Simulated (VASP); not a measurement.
# Ta2NbO2 in VASP: a series of runs

Runs on Ta2NbO2. Level: PBE. Tasks: single point.

All numbers are computed with VASP 6.6.1; they aren't measurements. Logs are shortened: lines on timing, memory, paths and dates and some standing lists are left out, and cuts for length are marked.

## Step 1: The cell of the first run

The structure is tetragonal, space group P4/mmm (No. 123). The conventional cell has a = 4.187 Å, b = 4.187 Å, c = 4.203 Å, α = 90.00°, β = 90.00°, γ = 90.00°. Ta (site symmetry mmm) has 2 O at 2.10 Å within 2.8 Å. Nb (site symmetry 4/mmm) has 4 O at 2.09 Å within 2.8 Å. Within 2.8 Å of O (site symmetry mmm) lie 2 Nb at 2.09 Å and 2 Ta at 2.10 Å.

## Step 2: Single point, PBE

The input, INCAR:

```
SYSTEM = Ta2NbO2
ALGO = Normal
EDIFF = 1E-6
ENCUT = 700
GGA = PE
GGA_COMPAT = .False.
ISIF = 2
ISMEAR = 0
LASPH = .True.
LCHARG = .False.
LREAL = .False.
LWAVE = .False.
NBANDS = 34
NELM = 120
PREC = Accurate
SIGMA = 0.1
```

The input, KPOINTS:

```
k-points
0
Gamma
  10 10 10
  0 0 0
```

The input, POSCAR:

```
Ta2NbO2
1.0
    4.1873142898      0.0000000000      0.0000000000
    0.0000000000      4.1873142898      0.0000000000
    0.0000000000      0.0000000000      4.2029392965
Ta Nb O
2 1 2
Direct
    0.5000000000      0.0000000000      0.5000000000
    0.0000000000      0.5000000000      0.5000000000
    0.5000000000      0.5000000000      0.0000000000
    0.5000000000      0.0000000000      0.0000000000
    0.0000000000      0.5000000000      0.0000000000
```

Potentials or basis: VASP PAW PBE potentials, release 64 (Ta_sv_GW, Nb_sv, O).

Started as:

```bash
> cat potpaw_PBE.64/Ta_sv_GW/POTCAR potpaw_PBE.64/Nb_sv/POTCAR potpaw_PBE.64/O/POTCAR > POTCAR
> mpirun -np 1 vasp_std > vasp.out
```

OUTCAR:

```text
SYSTEM = Ta2NbO2
   EDIFF = 1E-6
   ENCUT = 700
   GGA = PE
   ISIF = 2
   ISMEAR = 0
   LASPH = .True.
   LREAL = .False.
   NELM = 120
   PREC = Accurate

 ion  position               nearest neighbor table
   1  0.500  0.000  0.500-   4 2.10   4 2.10   2 2.96   2 2.96   2 2.96   2 2.96   3 2.97   3 2.97
                             3 2.97   3 2.97
   2  0.000  0.500  0.500-   5 2.10   5 2.10   1 2.96   1 2.96   1 2.96   1 2.96   3 2.97   3 2.97
                             3 2.97   3 2.97
   3  0.500  0.500  0.000-   4 2.09   5 2.09   4 2.09   5 2.09   1 2.97   2 2.97   1 2.97   1 2.97
                             1 2.97   2 2.97   2 2.97   2 2.97
   4  0.500  0.000  0.000-   3 2.09   3 2.09   1 2.10   1 2.10
   5  0.000  0.500  0.000-   3 2.09   3 2.09   2 2.10   2 2.10

  LATTYP: Found a simple tetragonal cell.
 ALAT       =     4.1873142898
 C/A-ratio  =     1.0037315104

  Lattice vectors:

 A1 = (   4.1873142898,   0.0000000000,   0.0000000000)
 A2 = (   0.0000000000,   4.1873142898,   0.0000000000)
 A3 = (   0.0000000000,   0.0000000000,   4.2029392965)

Analysis of symmetry for initial positions (statically):
=====================================================================
 Subroutine PRICEL returns:
 Original cell was already a primitive cell.

 Routine SETGRP: Setting up the symmetry group for a
 simple tetragonal supercell.

 Subroutine GETGRP returns: Found 16 space group operations
 (whereof 16 operations were pure point group operations)
 out of a pool of 16 trial point group operations.

The static configuration has the point symmetry D_4h.

Analysis of symmetry for dynamics (positions and initial velocities):
=====================================================================
 Subroutine PRICEL returns:
 Original cell was already a primitive cell.

 Routine SETGRP: Setting up the symmetry group for a
 simple tetragonal supercell.

 Subroutine GETGRP returns: Found 16 space group operations
 (whereof 16 operations were pure point group operations)
 out of a pool of 16 trial point group operations.

The dynamic configuration has the point symmetry D_4h.

 Subroutine INISYM returns: Found 16 space group operations
 (whereof 16 operations are pure point group operations),
 and found     1 'primitive' translations

----------------------------------------------------------------------------------------

                                     Primitive cell

  volume of cell :      73.6927

  direct lattice vectors                    reciprocal lattice vectors
     4.187314290  0.000000000  0.000000000     0.238816561  0.000000000  0.000000000
     0.000000000  4.187314290  0.000000000     0.000000000  0.238816561  0.000000000
     0.000000000  0.000000000  4.202939297     0.000000000  0.000000000  0.237928728

  length of vectors
     4.187314290  4.187314290  4.202939297     0.238816561  0.238816561  0.237928728

  position of ions in fractional coordinates (direct lattice)
     0.500000000  0.000000000  0.500000000
     0.000000000  0.500000000  0.500000000
     0.500000000  0.500000000  0.000000000
     0.500000000  0.000000000  0.000000000
     0.000000000  0.500000000  0.000000000

  ion indices of the primitive-cell ions
   primitive index   ion index
                 1           1
                 2           2
                 3           3
                 4           4
                 5           5

----------------------------------------------------------------------------------------

 KPOINTS: k-points

Automatic generation of k-mesh.
 Grid dimensions read from file:
 generate k-points for:   10   10   10

 Generating k-lattice:

  Cartesian coordinates                     Fractional coordinates (reciprocal lattice)
     0.023881656  0.000000000  0.000000000     0.100000000  0.000000000  0.000000000
     0.000000000  0.023881656  0.000000000     0.000000000  0.100000000  0.000000000
     0.000000000  0.000000000  0.023792873     0.000000000  0.000000000  0.100000000

  Length of vectors
     0.023881656  0.023881656  0.023792873

  Shift w.r.t. Gamma in fractional coordinates (k-lattice)
     0.000000000  0.000000000  0.000000000

 Subroutine IBZKPT returns following result:
 ===========================================

 Found    126 irreducible k-points:

 Following reciprocal coordinates:
            Coordinates               Weight
  0.000000  0.000000  0.000000      1.000000
  0.100000  0.000000  0.000000      4.000000
  0.200000  0.000000  0.000000      4.000000
  0.300000  0.000000  0.000000      4.000000
  0.400000  0.000000  0.000000      4.000000
  0.500000  0.000000  0.000000      2.000000
[... 16 lines left out ...]
  0.100000  0.000000  0.100000      8.000000
  0.200000  0.000000  0.100000      8.000000
 [... further k-points ...]
   k-points           NKPTS =    126   k-points in BZ     NKDIM =    126   number of bands    NBANDS=     34
   number of dos      NEDOS =    301   number of ions     NIONS =      5
   total plane-waves  NPLWV =  46656
   dimension x,y,z NGX =    36 NGY =   36 NGZ =   36
   dimension x,y,z NGXF=    72 NGYF=   72 NGZF=   72
   ions per type =               2   1   2
   NGX,Y,Z   is equivalent  to a cutoff of  14.29, 14.29, 14.24 a.u.
   NGXF,Y,Z  is equivalent  to a cutoff of  28.59, 28.59, 28.48 a.u.
 SYSTEM =  Ta2NbO2
   PREC   = accura    normal or accurate (medium, high low for compatibility)
   ISTART =      0    job   : 0-new  1-cont  2-samecut
   ICHARG =      2    charge: 1-file 2-atom 10-const
   ISPIN  =      1    spin polarized calculation?
   LNONCOLLINEAR =      F non collinear calculations
   LSORBIT =      F    spin-orbit coupling
   LASPH  =      T    aspherical Exc in radial PAW
   ENCUT  =  700.0 eV  51.45 Ry    7.17 a.u.   9.03  9.03  9.07*2*pi/ulx,y,z
   NELM   =    120;   NELMIN=  2; NELMDL= -5     # of ELM steps
   EDIFF  = 0.1E-05   stopping-criterion for ELM
   LREAL  =      F    real-space projection
   EDIFFG = 0.1E-04   stopping-criterion for IOM
   NSW    =      0    number of steps for IOM
   IBRION =     -1    ionic relax: 0-MD 1-quasi-New 2-CG
   NFREE  =      0    steps in history (QN), initial steepest desc. (CG)
   ISIF   =      2    stress and relaxation
   ISYM   =      2    0-nonsym 1-usesym 2-fastsym
   POTIM  = 0.5000    time-step for ionic-motion
   TEBEG  =    0.0;   TEEND  =   0.0 temperature during run
   PSTRESS=    0.0 pullay stress
   NELECT =      51.0000    total number of electrons
   NUPDOWN=      -1.0000    fix difference up-down
   EMIN   =  10.00;   EMAX   =-10.00  energy-range for DOS
   EFERMI =   0.00;   METHOD = LEGACY
   ISMEAR =     0;   SIGMA  =   0.10  broadening in eV -4-tet -1-fermi 0-gaus
   EFERMI_NEDOS =   21; number of points for ismear=-14 and -15
   IALGO  =     38    algorithm
   IMIX   =      4    mixing-type and parameters
     AMIX     =   0.40;   BMIX     =  1.00
     AMIX_MAG =   1.60;   BMIX_MAG =  1.00
  volume/ion in A,a.u.               =      14.74        99.46
  Fermi-wavevector in a.u.,A,eV,Ry     =   1.448072  2.736459 28.530225  2.096912
  Thomas-Fermi vector in A             =   2.565955
   LORBIT       =      0    0 simple, 1 ext, 2 COOP (PROOUT), +10 PAW based schemes
   GGA     = PE    functional components
   LHFCALC =     F    Hartree Fock is set to
   AEXX    =    0.0000 exact exchange contribution
   IVDW    =     0    specifies the selected vdW correction
   LEPSILON=     F    determine dielectric tensor
   LRPA    =     F    only Hartree local field effects (RPA)
 non-spin polarized calculation
 Gauss-broadening in eV      SIGMA  =   0.10
  energy-cutoff  :      700.00
  volume of cell :       73.69
 maximum number of plane-waves:      3136
   NGX = 19   NGY = 19   NGZ = 19

 number of electron      51.0000011 magnetization

 Free energy of the ion-electron system (eV)
  ---------------------------------------------------
  ext. energy  EPLUGINS =         0.00000000
  ---------------------------------------------------
  free energy    TOTEN  =       -55.61843830 eV

  energy without entropy =      -55.60234676  energy(sigma->0) =      -55.61039253

 E-fermi :   9.5827     XC(G=0): -12.0351

 val. band max:        9.5822908899   @ k =   0.3000   0.1000   0.3000
 cond. band min:       9.5851261048   @ k =   0.3000   0.3000   0.2000
 fundamental gap:      0.0028352148
 Fermi energy:         9.5827099789

 k-point     1 :       0.0000    0.0000    0.0000
  band No.  band energies     occupation
      1     -58.8661      2.00000
      2     -58.8033      2.00000
      3     -46.1479      2.00000
      4     -25.6743      2.00000
      5     -25.5169      2.00000
      6     -25.4361      2.00000
[... 26 lines left out ...]
     33      14.2300      0.00000
     34      14.6355      0.00000

 k-point     2 :       0.1000    0.0000    0.0000
  band No.  band energies     occupation
      1     -58.8646      2.00000
      2     -58.8048      2.00000
      3     -46.1478      2.00000
      4     -25.6698      2.00000
      5     -25.5200      2.00000
      6     -25.4251      2.00000
[... 26 lines left out ...]
     33      13.9828      0.00000
     34      14.0529      0.00000

 k-point     3 :       0.2000    0.0000    0.0000
  band No.  band energies     occupation
      1     -58.8601      2.00000
      2     -58.8093      2.00000
      3     -46.1475      2.00000
      4     -25.6568      2.00000
      5     -25.5291      2.00000
      6     -25.3933      2.00000
[... 26 lines left out ...]
     33      13.1014      0.00000
     34      13.2372      0.00000

 k-point     4 :       0.3000    0.0000    0.0000
  band No.  band energies     occupation
      1     -58.8531      2.00000
      2     -58.8162      2.00000
      3     -46.1472      2.00000
      4     -25.6372      2.00000
      5     -25.5438      2.00000
      6     -25.3454      2.00000
[... 26 lines left out ...]
     33      12.3304      0.00000
     34      13.1434      0.00000

 k-point     5 :       0.4000    0.0000    0.0000
  band No.  band energies     occupation
      1     -58.8443      2.00000
      2     -58.8249      2.00000
      3     -46.1469      2.00000
      4     -25.6140      2.00000
      5     -25.5631      2.00000
      6     -25.2920      2.00000
[... 621 lines left out ...]
 k-point    22 :       0.0000    0.0000    0.1000
  band No.  band energies     occupation
      1     -58.8661      2.00000
      2     -58.8032      2.00000
      3     -46.1480      2.00000
      4     -25.6780      2.00000
      5     -25.5240      2.00000
      6     -25.4346      2.00000
[... 26 lines left out ...]
     33      13.9493      0.00000
     34      14.3552      0.00000

 k-point    23 :       0.1000    0.0000    0.1000
  band No.  band energies     occupation
      1     -58.8646      2.00000
      2     -58.8048      2.00000
      3     -46.1479      2.00000
      4     -25.6740      2.00000
      5     -25.5275      2.00000
      6     -25.4237      2.00000
[... 26 lines left out ...]
     33      13.6455      0.00000
     34      13.9309      0.00000

 k-point    24 :       0.2000    0.0000    0.1000
  band No.  band energies     occupation
      1     -58.8601      2.00000
      2     -58.8092      2.00000
      3     -46.1476      2.00000
      4     -25.6622      2.00000
      5     -25.5374      2.00000
      6     -25.3923      2.00000
[... 26 lines left out ...]
     33      13.3578      0.00000
     34      13.5175      0.00000

 [... further k-points ...]
[... 5 lines left out ...]
  --------------------------------------------------------------------------------------
  -------------------------------------------------------------------------------------
  Total       -0.2422138     -0.2422138     -0.0692476      0.0000000      0.0000000      0.0000000
  in kB       -5.2660540     -5.2660540     -1.5055348      0.0000000      0.0000000      0.0000000
  external PRESSURE =      -4.0125476 kB  Pullay stress =       0.0000000 kB

 VOLUME and BASIS-vectors are now :
 -----------------------------------------------------------------------------
  energy-cutoff  :      700.00
  volume of cell :       73.69
      direct lattice vectors                 reciprocal lattice vectors
     4.187314290  0.000000000  0.000000000     0.238816561  0.000000000  0.000000000
     0.000000000  4.187314290  0.000000000     0.000000000  0.238816561  0.000000000
     0.000000000  0.000000000  4.202939297     0.000000000  0.000000000  0.237928728

 POSITION                                       TOTAL-FORCE (eV/Angst)
 -----------------------------------------------------------------------------------
      2.09366      0.00000      2.10147         0.000000      0.000000      0.000000
      0.00000      2.09366      2.10147         0.000000      0.000000      0.000000
      2.09366      2.09366      0.00000         0.000000      0.000000      0.000000
      2.09366      0.00000      0.00000         0.000000      0.000000      0.000000
      0.00000      2.09366      0.00000         0.000000      0.000000      0.000000
 -----------------------------------------------------------------------------------
    total drift:                                0.000000      0.000000      0.000000

  FREE ENERGIE OF THE ION-ELECTRON SYSTEM (eV)
  ---------------------------------------------------
  free  energy   TOTEN  =       -55.6184383003 eV

  energy  without entropy=      -55.6023467591  energy(sigma->0) =      -55.61039253
```

Run time: 6.8 min. Hardware: 1 thread of Intel Xeon Platinum 8259CL at 2.50GHz (Skylake/Cascade Lake), shared host; peak memory 0.57 GiB.

What came out:

```yaml
Free_energy: -55.6184 eV
Pressure: -0.4 GPa
Band_gap_on_the_k_mesh: zero (an odd number of electrons rules out a gap without spin polarisation)
```

Stress tensor (GPa, compression positive):
```
-0.53  0.00  0.00
 0.00 -0.53  0.00
 0.00  0.00 -0.15
```

Levels at points of the mesh, in eV from the Fermi level:
| k point | band 23 | band 24 | band 25 | band 26 | band 27 | band 28 |
| --- | --- | --- | --- | --- | --- | --- |
| (0.00, 0.00, 0.00) | -3.31 | -3.31 | -2.94 | 0.66 | 1.47 | 1.47 |
| (0.50, 0.00, 0.00) | -1.89 | -0.53 | -0.37 | -0.27 | -0.05 | 0.48 |
| (0.50, 0.50, 0.00) | -2.22 | -1.82 | -1.68 | 1.05 | 1.05 | 1.46 |
| (0.00, 0.00, 0.50) | -2.27 | -1.08 | -1.08 | -0.52 | 0.28 | 1.02 |
| (0.50, 0.00, 0.50) | -1.93 | -1.25 | -0.69 | -0.08 | 1.23 | 1.25 |
| (0.50, 0.50, 0.50) | -2.19 | 0.61 | 0.61 | 0.67 | 0.88 | 0.94 |

Caveat: spin-orbit coupling is left out, which moves the levels of the heavy elements.

(Continued in part 2 of 2.)

The gap in the log of VASP goes by the Fermi energy; the results here count the filled bands.